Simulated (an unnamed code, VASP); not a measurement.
**Two plane-wave programs on Sn3O2**

```xyz
5
Lattice="4.0605 0.0000 0.0000 -2.0302 3.5165 0.0000 0.0000 0.0000 6.3175" Properties=species:S:1:pos:R:3 pbc="T T T"
Sn    0.0000    0.0000    0.0000
Sn    0.0000    2.3443    4.0748
Sn    2.0302    1.1722    2.2427
O     0.0000    2.3443    1.5478
O     2.0302    1.1722    4.7697
```

Alike in both runs: task single point; functional r2SCAN; k mesh 6 × 6 × 4; occupations gaussian, width 0.1 eV; no spin polarisation.

```csv
,VASP,unnamed code
version,VASP 6.6.1,unnamed code
potentials or method,"VASP PAW PBE potentials, release 64 (Sn_d, O)","scalar-relativistic, plane waves, PAW"
plane-wave cutoff (eV),520,500
valence electrons in the cell,54,54
```

|  | VASP | unnamed code | unnamed code less VASP |
| --- | --- | --- | --- |
| gap on the k mesh at the Fermi level (eV) | none | none | - |
| pressure (GPa) | 8.1 | 8.0 | -0.19 |
| traceless stress, the component that is largest in VASP (GPa) | 3.95 | 3.97 | +0.027 |
| rms of the force components (eV/Å) | 0.484 | 0.474 | -0.0095 |

VASP's potentials were made for PBE, not for r2SCAN. Atom by atom the forces differ by 0.012 eV/Å (rms over components). A gap of «none» marks a metal or a gap that the smearing closes.

Run times:

|  | VASP | unnamed code |
| --- | --- | --- |
| wall time | not given | 12 s |
| run on | 1 core | 1 thread |
| processor | Intel Xeon 6975P-C (Granite Rapids) | Intel Xeon Platinum 8259CL (Skylake/Cascade Lake) |
| launch command | `mpirun -np 1 vasp_std > vasp.out` | `dft run input.yaml --threads 1 --pin off --max-ram 2560MiB --backend cpu --events-out ev --progress --plain --runs-dir out` |

Each time is that of a single run on a host shared with other jobs, which can slow it. A time includes anything else that the run computed. The unnamed code was a development build. These times show the scale of the cost.
